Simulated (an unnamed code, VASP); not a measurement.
**SbS in VASP and in the unnamed code**

```xyz
2
Lattice="0.0000 3.4025 3.4025 3.4025 0.0000 3.4025 3.4025 3.4025 0.0000" Properties=species:S:1:pos:R:3 pbc="T T T"
Sb    0.0000    0.0000    0.0000
S     3.4025    3.4025    3.4025
```

Alike in both runs: task relaxation of cell and atoms; functional PBE; k mesh 4 × 4 × 4; occupations gaussian, width 0.1 eV; no spin polarisation.

|  | VASP | unnamed code |
| --- | --- | --- |
| version | VASP 6.6.1 | unnamed code |
| potentials or method | VASP PAW PBE potentials, release 64 (Sb, S), cutoff 600 eV | scalar-relativistic, plane waves, PAW |
| valence electrons in the cell | 11 | 21 |

```csv
,VASP,unnamed code,unnamed code less VASP
"gap on the k mesh at the Fermi level, each at its own relaxed structure (eV)",none,none,-
relaxed volume (Å³/atom),24.49,24.51,+0.022
relaxed cell length with the largest relative difference (Å),4.107,4.108,+0.0012
```

A gap of «none» marks a metal or a gap that the smearing closes. VASP's potentials hold 11 valence electrons a cell and the unnamed code's 21, so a difference there can come from the potentials and not from the codes.

The k mesh is coarse, so the values compare programs but aren't converged. Spin-orbit coupling is off throughout. Noted on VASP's run: the volume moved by over 15 %.

Cost of the runs:

|  | VASP | unnamed code |
| --- | --- | --- |
| wall time | not given | 2.5 s |
| run on | 1 core | 1 thread |
| processor | Intel Xeon Platinum 8375C (Ice Lake) | Intel Xeon 6975P-C (Granite Rapids) |
| launch command | `mpirun -np 1 vasp_std > vasp.out` | `dft run input.yaml --threads 1 --pin off --max-ram 2560MiB --backend cpu --events-out ev --progress --plain --runs-dir out` |

Each run was timed once on a host shared with other jobs, which can slow it. The unnamed code's time covers its whole relaxation, of 5 steps. The unnamed code was a development build. These times show the scale of the cost.
